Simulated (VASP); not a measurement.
# In3SbO4 (Pm-3m) in VASP: single point with PBE

Aim: the single point of In3SbO4 with PBE.

All numbers are computed with VASP 6.6.1; they aren't measurements. Logs are shortened: lines on timing, memory, paths and dates and some standing lists are left out, and cuts for length are marked.

### 1 The cell of the first run

Symmetry: Pm-3m, No. 221, cubic system. Conventional cell: a = 5.254 Å, b = 5.254 Å, c = 5.254 Å, α = 90.00°, β = 90.00°, γ = 90.00°. In (site symmetry 4/mmm) has 2 Sb at 2.63 Å and 4 O at 2.63 Å within 3.5 Å. Within 3.5 Å of Sb (site symmetry m-3m) lie 6 In at 2.63 Å. Within 3.5 Å of O (site symmetry m-3m) lie 6 O at 2.63 Å. Within 3.5 Å of O (site symmetry 4/mmm) lie 4 In at 2.63 Å and 2 O at 2.63 Å.

The cell was generated, and may not be a known phase.

### 2 Single point, PBE

INCAR reads:

```
  PREC = Accurate
  ENCUT = 600
  EDIFF = 1E-6
  ISMEAR = 0
  SIGMA = 0.15
  LREAL = False
  LASPH = True
  NELM = 120
  ALGO = Normal
  ISIF = 2
  LWAVE = False
  LCHARG = False
  GGA = PE
  NBANDS = 44
  GGA_COMPAT = False
```

KPOINTS reads:

```
Automatic mesh
0
Gamma
  2 2 2
```

POSCAR reads:

```
In3SbO4
1.0
    5.2540161516      0.0000000000      0.0000000000
    0.0000000000      5.2540161516      0.0000000000
    0.0000000000      0.0000000000      5.2540161516
In Sb O
3 1 4
Direct
    0.5000000000      0.0000000000      0.0000000000
    0.0000000000      0.5000000000      0.0000000000
    0.0000000000      0.0000000000      0.5000000000
    0.0000000000      0.0000000000      0.0000000000
    0.5000000000      0.5000000000      0.5000000000
    0.0000000000      0.5000000000      0.5000000000
    0.5000000000      0.0000000000      0.5000000000
    0.5000000000      0.5000000000      0.0000000000
```

Potentials or basis: VASP PAW PBE potentials, release 64 (In_d, Sb, O).

Command:

```bash
$ cat potpaw_PBE.64/In_d/POTCAR potpaw_PBE.64/Sb/POTCAR potpaw_PBE.64/O/POTCAR > POTCAR
$ mpirun -np 1 vasp_std > vasp.out
```

OUTCAR:

```text
PREC = Accurate
   ENCUT = 600
   EDIFF = 1E-6
   ISMEAR = 0
   LREAL = False
   LASPH = True
   NELM = 120
   ISIF = 2
   GGA = PE

 ion  position               nearest neighbor table
   1  0.500  0.000  0.000-   4 2.63   7 2.63   8 2.63   7 2.63   8 2.63   4 2.63   3 3.72   2 3.72
                             2 3.72   2 3.72   3 3.72   3 3.72   3 3.72   2 3.72
   2  0.000  0.500  0.000-   4 2.63   6 2.63   8 2.63   6 2.63   4 2.63   8 2.63   3 3.72   1 3.72
                             3 3.72   1 3.72   3 3.72   1 3.72   3 3.72   1 3.72
   3  0.000  0.000  0.500-   4 2.63   6 2.63   7 2.63   4 2.63   6 2.63   7 2.63   2 3.72   2 3.72
                             2 3.72   1 3.72   2 3.72   1 3.72   1 3.72   1 3.72
   4  0.000  0.000  0.000-   1 2.63   2 2.63   3 2.63   3 2.63   2 2.63   1 2.63
   5  0.500  0.500  0.500-
   6  0.000  0.500  0.500-   2 2.63   3 2.63   2 2.63   3 2.63
   7  0.500  0.000  0.500-   1 2.63   3 2.63   1 2.63   3 2.63
   8  0.500  0.500  0.000-   1 2.63   2 2.63   1 2.63   2 2.63

  LATTYP: Found a simple cubic cell.
 ALAT       =     5.2540161516

  Lattice vectors:

 A1 = (   5.2540161516,   0.0000000000,   0.0000000000)
 A2 = (   0.0000000000,   5.2540161516,   0.0000000000)
 A3 = (   0.0000000000,   0.0000000000,   5.2540161516)

Analysis of symmetry for initial positions (statically):
=====================================================================
 Subroutine PRICEL returns:
 Original cell was already a primitive cell.

 Routine SETGRP: Setting up the symmetry group for a
 simple cubic supercell.

 Subroutine GETGRP returns: Found 48 space group operations
 (whereof 48 operations were pure point group operations)
 out of a pool of 48 trial point group operations.

The static configuration has the point symmetry O_h .

Analysis of symmetry for dynamics (positions and initial velocities):
=====================================================================
 Subroutine PRICEL returns:
 Original cell was already a primitive cell.

 Routine SETGRP: Setting up the symmetry group for a
 simple cubic supercell.

 Subroutine GETGRP returns: Found 48 space group operations
 (whereof 48 operations were pure point group operations)
 out of a pool of 48 trial point group operations.

The dynamic configuration has the point symmetry O_h .

 Subroutine INISYM returns: Found 48 space group operations
 (whereof 48 operations are pure point group operations),
 and found     1 'primitive' translations

----------------------------------------------------------------------------------------

                                     Primitive cell

  volume of cell :     145.0355

  direct lattice vectors                    reciprocal lattice vectors
     5.254016152  0.000000000  0.000000000     0.190330591  0.000000000  0.000000000
     0.000000000  5.254016152  0.000000000     0.000000000  0.190330591  0.000000000
     0.000000000  0.000000000  5.254016152     0.000000000  0.000000000  0.190330591

  length of vectors
     5.254016152  5.254016152  5.254016152     0.190330591  0.190330591  0.190330591

  position of ions in fractional coordinates (direct lattice)
     0.500000000  0.000000000  0.000000000
     0.000000000  0.500000000  0.000000000
     0.000000000  0.000000000  0.500000000
     0.000000000  0.000000000  0.000000000
     0.500000000  0.500000000  0.500000000
     0.000000000  0.500000000  0.500000000
     0.500000000  0.000000000  0.500000000
     0.500000000  0.500000000  0.000000000

  ion indices of the primitive-cell ions
   primitive index   ion index
                 1           1
                 2           2
                 3           3
                 4           4
                 5           5
                 6           6
                 7           7
                 8           8

----------------------------------------------------------------------------------------

 KPOINTS: Automatic mesh

Automatic generation of k-mesh.
 Grid dimensions read from file:
 generate k-points for:    2    2    2

 Generating k-lattice:

  Cartesian coordinates                     Fractional coordinates (reciprocal lattice)
     0.095165296  0.000000000  0.000000000     0.500000000  0.000000000  0.000000000
     0.000000000  0.095165296  0.000000000     0.000000000  0.500000000  0.000000000
     0.000000000  0.000000000  0.095165296     0.000000000  0.000000000  0.500000000

  Length of vectors
     0.095165296  0.095165296  0.095165296

  Shift w.r.t. Gamma in fractional coordinates (k-lattice)
     0.000000000  0.000000000  0.000000000

 Subroutine IBZKPT returns following result:
 ===========================================

 Found      4 irreducible k-points:

 Following reciprocal coordinates:
            Coordinates               Weight
  0.000000  0.000000  0.000000      1.000000
  0.500000  0.000000  0.000000      3.000000
  0.500000  0.500000  0.000000      3.000000
  0.500000  0.500000  0.500000      1.000000
   k-points           NKPTS =      4   k-points in BZ     NKDIM =      4   number of bands    NBANDS=     44
   number of dos      NEDOS =    301   number of ions     NIONS =      8
   total plane-waves  NPLWV =  74088
   dimension x,y,z NGX =    42 NGY =   42 NGZ =   42
   dimension x,y,z NGXF=    84 NGYF=   84 NGZF=   84
   ions per type =               3   1   4
   NGX,Y,Z   is equivalent  to a cutoff of  13.29, 13.29, 13.29 a.u.
   NGXF,Y,Z  is equivalent  to a cutoff of  26.58, 26.58, 26.58 a.u.
 SYSTEM =  unknown system
   PREC   = accura    normal or accurate (medium, high low for compatibility)
   ISTART =      0    job   : 0-new  1-cont  2-samecut
   ICHARG =      2    charge: 1-file 2-atom 10-const
   ISPIN  =      1    spin polarized calculation?
   LNONCOLLINEAR =      F non collinear calculations
   LSORBIT =      F    spin-orbit coupling
   LASPH  =      T    aspherical Exc in radial PAW
   ENCUT  =  600.0 eV  44.10 Ry    6.64 a.u.  10.49 10.49 10.49*2*pi/ulx,y,z
   NELM   =    120;   NELMIN=  2; NELMDL= -5     # of ELM steps
   EDIFF  = 0.1E-05   stopping-criterion for ELM
   LREAL  =      F    real-space projection
   EDIFFG = 0.1E-04   stopping-criterion for IOM
   NSW    =      0    number of steps for IOM
   IBRION =     -1    ionic relax: 0-MD 1-quasi-New 2-CG
   NFREE  =      0    steps in history (QN), initial steepest desc. (CG)
   ISIF   =      2    stress and relaxation
   ISYM   =      2    0-nonsym 1-usesym 2-fastsym
   POTIM  = 0.5000    time-step for ionic-motion
   TEBEG  =    0.0;   TEEND  =   0.0 temperature during run
   PSTRESS=    0.0 pullay stress
   NELECT =      68.0000    total number of electrons
   NUPDOWN=      -1.0000    fix difference up-down
   EMIN   =  10.00;   EMAX   =-10.00  energy-range for DOS
   EFERMI =   0.00;   METHOD = LEGACY
   ISMEAR =     0;   SIGMA  =   0.15  broadening in eV -4-tet -1-fermi 0-gaus
   EFERMI_NEDOS =   21; number of points for ismear=-14 and -15
   IALGO  =     38    algorithm
   IMIX   =      4    mixing-type and parameters
     AMIX     =   0.40;   BMIX     =  1.00
     AMIX_MAG =   1.60;   BMIX_MAG =  1.00
  volume/ion in A,a.u.               =      18.13       122.34
  Fermi-wavevector in a.u.,A,eV,Ry     =   1.271803  2.403359 22.007179  1.617482
  Thomas-Fermi vector in A             =   2.404716
   LORBIT       =      0    0 simple, 1 ext, 2 COOP (PROOUT), +10 PAW based schemes
   GGA     = PE    functional components
   LHFCALC =     F    Hartree Fock is set to
   AEXX    =    0.0000 exact exchange contribution
   IVDW    =     0    specifies the selected vdW correction
   LEPSILON=     F    determine dielectric tensor
   LRPA    =     F    only Hartree local field effects (RPA)
 non-spin polarized calculation
 Gauss-broadening in eV      SIGMA  =   0.15
  energy-cutoff  :      600.00
  volume of cell :      145.04
 maximum number of plane-waves:      4945
 NGX is ok and might be reduce to    42

 number of electron      68.0000045 magnetization

 Free energy of the ion-electron system (eV)
  ---------------------------------------------------
  ext. energy  EPLUGINS =         0.00000000
  ---------------------------------------------------
  free energy    TOTEN  =       -29.61243177 eV

  energy without entropy =      -29.55676510  energy(sigma->0) =      -29.58459843

 E-fermi :   5.1806     XC(G=0): -10.0411

 val. band max:        4.9900181181   @ k =   0.0000   0.0000   0.0000
 cond. band min:       5.3107814038   @ k =   0.5000   0.0000   0.0000
 fundamental gap:      0.3207632857
 Fermi energy:         5.1806427160

 k-point     1 :       0.0000    0.0000    0.0000
  band No.  band energies     occupation
      1     -11.9131      2.00000
      2     -11.5587      2.00000
      3     -11.5587      2.00000
      4     -10.5825      2.00000
      5     -10.4350      2.00000
      6      -9.7194      2.00000
[... 36 lines left out ...]
     43      11.7383      0.00000
     44      11.7387      0.00000

 k-point     2 :       0.5000    0.0000    0.0000
  band No.  band energies     occupation
      1     -11.7331      2.00000
      2     -11.5924      2.00000
      3     -11.4545      2.00000
      4     -10.6060      2.00000
      5     -10.2564      2.00000
      6      -9.8424      2.00000
[... 36 lines left out ...]
     43      10.9704      0.00000
     44      11.5326      0.00000

 k-point     3 :       0.5000    0.5000    0.0000
  band No.  band energies     occupation
      1     -11.5229      2.00000
      2     -11.4870      2.00000
      3     -11.4870      2.00000
      4     -10.6961      2.00000
      5     -10.0135      2.00000
      6      -9.8959      2.00000
[... 36 lines left out ...]
     43      10.8761      0.00000
     44      10.8761      0.00000

 k-point     4 :       0.5000    0.5000    0.5000
  band No.  band energies     occupation
      1     -11.3702      2.00000
      2     -11.3702      2.00000
      3     -11.3702      2.00000
      4     -10.8875      2.00000
      5      -9.9362      2.00000
      6      -9.9362      2.00000
[... 36 lines left out ...]
     43      10.5050      0.00000
     44      11.2216      0.00000

------------------------ aborting loop because EDIFF is reached ----------------------------------------

  FORCE on cell =-STRESS in cart. coord.  units (eV):
  Direction    XX          YY          ZZ          XY          YZ          ZX
  --------------------------------------------------------------------------------------
  -------------------------------------------------------------------------------------
  Total       -0.0784675     -0.0784675     -0.0784675     -0.0000000      0.0000000      0.0000000
  in kB       -0.8668144     -0.8668144     -0.8668144     -0.0000000      0.0000000      0.0000000
  external PRESSURE =      -0.8668144 kB  Pullay stress =       0.0000000 kB

 VOLUME and BASIS-vectors are now :
 -----------------------------------------------------------------------------
  energy-cutoff  :      600.00
  volume of cell :      145.04
      direct lattice vectors                 reciprocal lattice vectors
     5.254016152  0.000000000  0.000000000     0.190330591  0.000000000  0.000000000
     0.000000000  5.254016152  0.000000000     0.000000000  0.190330591  0.000000000
     0.000000000  0.000000000  5.254016152     0.000000000  0.000000000  0.190330591

 POSITION                                       TOTAL-FORCE (eV/Angst)
 -----------------------------------------------------------------------------------
      2.62701      0.00000      0.00000         0.000000      0.000000      0.000000
      0.00000      2.62701      0.00000         0.000000      0.000000      0.000000
      0.00000      0.00000      2.62701         0.000000      0.000000      0.000000
      0.00000      0.00000      0.00000         0.000000      0.000000      0.000000
      2.62701      2.62701      2.62701         0.000000      0.000000      0.000000
      0.00000      2.62701      2.62701         0.000000      0.000000      0.000000
      2.62701      0.00000      2.62701         0.000000      0.000000      0.000000
      2.62701      2.62701      0.00000         0.000000      0.000000      0.000000
 -----------------------------------------------------------------------------------
    total drift:                                0.000000      0.000000     -0.000000

  FREE ENERGIE OF THE ION-ELECTRON SYSTEM (eV)
  ---------------------------------------------------
  free  energy   TOTEN  =       -29.6124317744 eV

  energy  without entropy=      -29.5567650952  energy(sigma->0) =      -29.58459843
```

Wall time 75 s (1 thread of Intel Xeon 8481C, shared host); peak memory 0.26 GiB.

What came out:

* Free energy: -29.6124 eV
* Pressure: -0.1 GPa
* Band gap on the k mesh: zero (bands 34 and 35 overlap by 1.00 eV)

Caveat: the k points lie up to 0.60 Å⁻¹ apart, too coarse for converged energies and pressures of a metal; spin-orbit coupling is left out, which moves the levels of the heavy elements.

The gap in the log of VASP goes by the Fermi energy; the results here count the filled bands.